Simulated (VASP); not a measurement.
Nb:

```
Nb
1.0
     0.00000    2.08008    2.08008
     2.08008    0.00000    2.08008
     2.08008    2.08008    0.00000
Nb
1
Direct
  0.00000 0.00000 0.00000
```

This isn't the form of Nb at room conditions, which is bcc.

```yaml
Program: VASP 6.6.1
Task: relaxation of cell and atoms
Functional: LDA
Potentials_or_basis: VASP PAW LDA potentials, release 64 (Nb_sv)
Cutoff: 500 eV
k_mesh: 18 × 18 × 18
Occupations: gaussian, width 0.1 eV
Spin: no spin polarisation
```

At the start: pressure -2.9 GPa; volume 18.00 Å³/atom.

Problem. Where does the relaxation end?

Solution. Over 6 steps the energy falls by 2.5 meV/atom and the volume is 17.72 Å³/atom (-1.6 %); space group Fm-3m (No. 225, to 0.1 Å) before and after.

The path:
```
step  energy change (eV)  largest force (eV/Å)  pressure (GPa)  volume (Å³)
   1              0.0000                0.0000           -2.86        18.00
   2              0.0073                0.0000            6.00        17.18
   3             -0.0025                0.0000           -0.05        17.72
   4             -0.0025                0.0000            0.03        17.71
   5             -0.0025                0.0000           -0.04        17.72
   6             -0.0025                0.0000            0.00        17.72
```

Final structure:
```
Nb
1.0
     0.00000    2.06909    2.06909
     2.06909    0.00000    2.06909
     2.06909    2.06909    0.00000
Nb
1
Direct
  0.00000 0.00000 0.00000
```

Run time: the LDA cell relaxation behind this took 66 s of wall time on one MPI rank of Intel Xeon 8481C. Launch command: `mpirun -np 1 vasp_std > vasp.out`. The host was shared, so the time is rough.
